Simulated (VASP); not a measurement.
Here is a VASP 6.6.1 calculation.

INCAR

```
SYSTEM = Ga3BAs4
ALGO = Normal
EDIFF = 1E-6
ENCUT = 500
GGA = PE
GGA_COMPAT = .False.
ISIF = 2
ISMEAR = 0
LASPH = .True.
LCHARG = .False.
LREAL = .False.
LWAVE = .False.
NBANDS = 41
NELM = 120
PREC = Accurate
SIGMA = 0.1
```

The input KPOINTS:

```
k-points
0
Gamma
  4 4 4
  0 0 0
```

Contents of POSCAR:

```
Ga3BAs4
1.0
    5.5112444114      0.0000000000      0.0000000000
    0.0000000000      5.5112444114      0.0000000000
    0.0000000000      0.0000000000      5.5112444114
Ga B As
3 1 4
Direct
    0.0000000000      0.5000000000      0.5000000000
    0.5000000000      0.0000000000      0.5000000000
    0.5000000000      0.5000000000      0.0000000000
    0.0000000000      1.0000000000      1.0000000000
    0.7724101354      0.7724101354      0.2275898646
    0.7724101354      0.2275898646      0.7724101354
    0.2275898646      0.7724101354      0.7724101354
    0.2275898646      0.2275898646      0.2275898646
```

Potentials or basis: VASP PAW PBE potentials, release 64 (Ga_d, B, As).

Launch:

```bash
$ cat potpaw_PBE.64/Ga_d/POTCAR potpaw_PBE.64/B/POTCAR potpaw_PBE.64/As/POTCAR > POTCAR
$ mpirun -np 1 vasp_std > vasp.out
```

Task: Predict the band gap on the k mesh.

Result: 0.53 eV (least direct gap 0.61 eV).

Task: What does it give for the pressure?

Result: 0.2 GPa.

Forces in eV/Å, atoms in the order of the input:
```
Ga   0.000  0.000  0.000
Ga   0.000  0.000  0.000
Ga   0.000  0.000  0.000
B    0.000  0.000  0.000
As  -0.009 -0.009  0.009
As  -0.009  0.009 -0.009
As   0.009 -0.009 -0.009
As   0.009  0.009  0.009
```

Caveat: semilocal functionals underestimate gaps, and a narrow one can read as zero. A k mesh can miss the band edges.

The PBE single point behind this (8 atoms in its input) needed 63 s of wall time on one MPI rank of Intel Xeon (Emerald Rapids). The host was shared with other jobs, which can slow a run.
